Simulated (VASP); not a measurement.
# Zr2Cl (Fd-3m) in VASP: single point with PBE

Aim: the single point of Zr2Cl with PBE.

Program: VASP 6.6.1. These are calculated values, not measurements. Logs are shortened: lines on timing, memory, paths and dates and some standing lists are left out, and cuts for length are marked.

## Step 1: The cell of the first run

Symmetry: Fd-3m, No. 227, cubic system. The conventional cell has a = 8.379 Å, b = 8.379 Å, c = 8.379 Å, α = 90.00°, β = 90.00°, γ = 90.00°. Zr (site symmetry -3m) has 6 Zr at 2.96 Å and 6 Cl at 3.47 Å within 3.9 Å. Cl (site symmetry -43m) has 12 Zr at 3.47 Å and 4 Cl at 3.63 Å within 4.6 Å.

The cell was generated, and may not be a known phase.

## Step 2: Single point, PBE

The input, INCAR:

```
  PREC = Accurate
  ENCUT = 500
  EDIFF = 1E-6
  ISMEAR = 0
  SIGMA = 0.2
  LREAL = F
  LASPH = T
  NELM = 120
  ALGO = Normal
  ISIF = 2
  LWAVE = F
  LCHARG = T
  GGA = PE
  LELF = T
  LVHAR = T
  NBANDS = 40
  GGA_COMPAT = F
```

The input, KPOINTS:

```
Automatic mesh
0
Gamma
  4 4 4
```

The input, POSCAR:

```
Zr2Cl
1.0
    0.0000000000      4.1895309100      4.1895309100
    4.1895309100      0.0000000000      4.1895309100
    4.1895309100      4.1895309100      0.0000000000
Zr Cl
4 2
Direct
    0.6250000000      0.6250000000      0.1250000000
    0.6250000000      0.1250000000      0.6250000000
    0.1250000000      0.6250000000      0.6250000000
    0.6250000000      0.6250000000      0.6250000000
    0.2500000000      0.2500000000      0.2500000000
    0.0000000000      0.0000000000      0.0000000000
```

Potentials or basis: VASP PAW PBE potentials, release 64 (Zr_sv, Cl).

Started as:

```console
$ cat potpaw_PBE.64/Zr_sv/POTCAR potpaw_PBE.64/Cl/POTCAR > POTCAR
$ mpirun -np 1 vasp_std > vasp.out
```

OUTCAR:

```text
PREC = Accurate
   ENCUT = 500
   EDIFF = 1E-6
   ISMEAR = 0
   LREAL = F
   LASPH = T
   NELM = 120
   ISIF = 2
   GGA = PE

 ion  position               nearest neighbor table
   1  0.625  0.625  0.125-   4 2.96   2 2.96   3 2.96   4 2.96   2 2.96   3 2.96
   2  0.625  0.125  0.625-   4 2.96   1 2.96   1 2.96   3 2.96   4 2.96   3 2.96
   3  0.125  0.625  0.625-   4 2.96   1 2.96   2 2.96   1 2.96   2 2.96   4 2.96
   4  0.625  0.625  0.625-   1 2.96   2 2.96   3 2.96   1 2.96   2 2.96   3 2.96
   5  0.250  0.250  0.250-
   6  0.000  0.000  0.000-

  LATTYP: Found a face centered cubic cell.
 ALAT       =     8.3790618200

  Lattice vectors:

 A1 = (   0.0000000000,   4.1895309100,   4.1895309100)
 A2 = (   4.1895309100,   0.0000000000,   4.1895309100)
 A3 = (   4.1895309100,   4.1895309100,   0.0000000000)

Analysis of symmetry for initial positions (statically):
=====================================================================
 Subroutine PRICEL returns:
 Original cell was already a primitive cell.

 Routine SETGRP: Setting up the symmetry group for a
 face centered cubic supercell.

 Subroutine GETGRP returns: Found 48 space group operations
 (whereof 24 operations were pure point group operations)
 out of a pool of 48 trial point group operations.

The static configuration has the point symmetry T_d .
 The point group associated with its full space group is O_h .

Analysis of symmetry for dynamics (positions and initial velocities):
=====================================================================
 Subroutine PRICEL returns:
 Original cell was already a primitive cell.

 Routine SETGRP: Setting up the symmetry group for a
 face centered cubic supercell.

 Subroutine GETGRP returns: Found 48 space group operations
 (whereof 24 operations were pure point group operations)
 out of a pool of 48 trial point group operations.

The dynamic configuration has the point symmetry T_d .
 The point group associated with its full space group is O_h .

 Subroutine INISYM returns: Found 48 space group operations
 (whereof 24 operations are pure point group operations),
 and found     1 'primitive' translations

----------------------------------------------------------------------------------------

                                     Primitive cell

  volume of cell :     147.0707

[... 80 lines left out ...]
   LREAL  =      F    real-space projection
   EDIFFG = 0.1E-04   stopping-criterion for IOM
   NSW    =      0    number of steps for IOM
   IBRION =     -1    ionic relax: 0-MD 1-quasi-New 2-CG
   NFREE  =      0    steps in history (QN), initial steepest desc. (CG)
   ISIF   =      2    stress and relaxation
   ISYM   =      2    0-nonsym 1-usesym 2-fastsym
   POTIM  = 0.5000    time-step for ionic-motion
   TEBEG  =    0.0;   TEEND  =   0.0 temperature during run
   PSTRESS=    0.0 pullay stress
   NELECT =      62.0000    total number of electrons
   NUPDOWN=      -1.0000    fix difference up-down
   EMIN   =  10.00;   EMAX   =-10.00  energy-range for DOS
   EFERMI =   0.00;   METHOD = LEGACY
   ISMEAR =     0;   SIGMA  =   0.20  broadening in eV -4-tet -1-fermi 0-gaus
   EFERMI_NEDOS =   21; number of points for ismear=-14 and -15
   IALGO  =     38    algorithm
   IMIX   =      4    mixing-type and parameters
     AMIX     =   0.40;   BMIX     =  1.00
     AMIX_MAG =   1.60;   BMIX_MAG =  1.00
  volume/ion in A,a.u.               =      24.51       165.41
  Fermi-wavevector in a.u.,A,eV,Ry     =   1.227524  2.319684 20.501465  1.506815
  Thomas-Fermi vector in A             =   2.362484
   LORBIT       =      0    0 simple, 1 ext, 2 COOP (PROOUT), +10 PAW based schemes
   GGA     = PE    functional components
   LHFCALC =     F    Hartree Fock is set to
   AEXX    =    0.0000 exact exchange contribution
   IVDW    =     0    specifies the selected vdW correction
   LEPSILON=     F    determine dielectric tensor
   LRPA    =     F    only Hartree local field effects (RPA)
 non-spin polarized calculation
 Gauss-broadening in eV      SIGMA  =   0.20
  energy-cutoff  :      500.00
  volume of cell :      147.07
 maximum number of plane-waves:      3750
 NGX is ok and might be reduce to    48
   NGX = 21   NGY = 21   NGZ = 21

 number of electron      62.0000004 magnetization

 Free energy of the ion-electron system (eV)
  ---------------------------------------------------
  ext. energy  EPLUGINS =         0.00000000
  ---------------------------------------------------
  free energy    TOTEN  =       -34.69239057 eV

  energy without entropy =      -34.55249997  energy(sigma->0) =      -34.62244527

 E-fermi :   7.1724     XC(G=0): -10.0814

 val. band max:        7.1133936113   @ k =   0.5000   0.2500   0.0000
 cond. band min:       7.2109898704   @ k =   0.2500   0.0000   0.0000
 fundamental gap:      0.0975962592
 Fermi energy:         7.1724426209

 k-point     1 :       0.0000    0.0000    0.0000
  band No.  band energies     occupation
      1     -41.8423      2.00000
      2     -41.6130      2.00000
      3     -41.6130      2.00000
      4     -41.6130      2.00000
      5     -20.6638      2.00000
      6     -20.2156      2.00000
[... 333 lines left out ...]
     39       8.5042      0.00000
     40       8.5042      0.00000

------------------------ aborting loop because EDIFF is reached ----------------------------------------

  FORCE on cell =-STRESS in cart. coord.  units (eV):
  Direction    XX          YY          ZZ          XY          YZ          ZX
  --------------------------------------------------------------------------------------
  -------------------------------------------------------------------------------------
  Total       -0.1595040     -0.1595040     -0.1595040     -0.0000000     -0.0000000      0.0000000
  in kB       -1.7376251     -1.7376251     -1.7376251     -0.0000000     -0.0000000      0.0000000
  external PRESSURE =      -1.7376251 kB  Pullay stress =       0.0000000 kB

 VOLUME and BASIS-vectors are now :
 -----------------------------------------------------------------------------
  energy-cutoff  :      500.00
  volume of cell :      147.07
      direct lattice vectors                 reciprocal lattice vectors
     0.000000000  4.189530910  4.189530910    -0.119345103  0.119345103  0.119345103
     4.189530910  0.000000000  4.189530910     0.119345103 -0.119345103  0.119345103
     4.189530910  4.189530910  0.000000000     0.119345103  0.119345103 -0.119345103

 POSITION                                       TOTAL-FORCE (eV/Angst)
 -----------------------------------------------------------------------------------
      3.14215      3.14215      5.23691        -0.000000      0.000000     -0.000000
      3.14215      5.23691      3.14215        -0.000000      0.000000     -0.000000
      5.23691      3.14215      3.14215        -0.000000      0.000000     -0.000000
      5.23691      5.23691      5.23691        -0.000000      0.000000     -0.000000
      2.09477      2.09477      2.09477        -0.000000      0.000000      0.000000
      0.00000      0.00000      0.00000         0.000000     -0.000000     -0.000000
 -----------------------------------------------------------------------------------
    total drift:                                0.000000      0.000000     -0.000000

  FREE ENERGIE OF THE ION-ELECTRON SYSTEM (eV)
  ---------------------------------------------------
  free  energy   TOTEN  =       -34.6923905709 eV

  energy  without entropy=      -34.5524999743  energy(sigma->0) =      -34.62244527
```

OSZICAR:

```text
N       E                     dE             d eps       ncg     rms          rms(c)
DAV:   1     0.584579328132E+03    0.58458E+03   -0.31114E+04   640   0.144E+03
DAV:   2     0.184158835680E+02   -0.56616E+03   -0.54907E+03   720   0.413E+02
DAV:   3    -0.323302799600E+02   -0.50746E+02   -0.48591E+02  1056   0.907E+01
DAV:   4    -0.362424239862E+02   -0.39121E+01   -0.38254E+01   992   0.234E+01
DAV:   5    -0.364668559434E+02   -0.22443E+00   -0.22283E+00   880   0.444E+00    0.220E+01
DAV:   6    -0.348367850719E+02    0.16301E+01   -0.29396E+00   800   0.695E+00    0.121E+01
DAV:   7    -0.346738214776E+02    0.16296E+00   -0.13557E+00   864   0.484E+00    0.371E+00
DAV:   8    -0.346902313961E+02   -0.16410E-01   -0.14700E-01   864   0.146E+00    0.953E-01
DAV:   9    -0.346922330008E+02   -0.20016E-02   -0.62262E-03   848   0.432E-01    0.209E-01
DAV:  10    -0.346923739735E+02   -0.14097E-03   -0.84481E-04   880   0.161E-01    0.589E-02
DAV:  11    -0.346923872238E+02   -0.13250E-04   -0.44282E-05   904   0.322E-02    0.251E-02
DAV:  12    -0.346923900125E+02   -0.27887E-05   -0.10393E-05   800   0.202E-02    0.140E-02
DAV:  13    -0.346923905709E+02   -0.55844E-06   -0.45258E-07   480   0.303E-03
   1 F= -.34692391E+02 E0= -.34622445E+02  d E =-.139891E+00
```

Run time: 42 s. Hardware: 1 thread of Intel Xeon 8481C, shared host; peak memory 0.32 GiB.

Results:

```yaml
Free_energy: -34.6924 eV
Pressure: -0.2 GPa
Band_gap_on_the_k_mesh: zero (bands 31 and 32 overlap by 0.50 eV)
```

The gap in the log of VASP goes by the Fermi energy; the results here count the filled bands.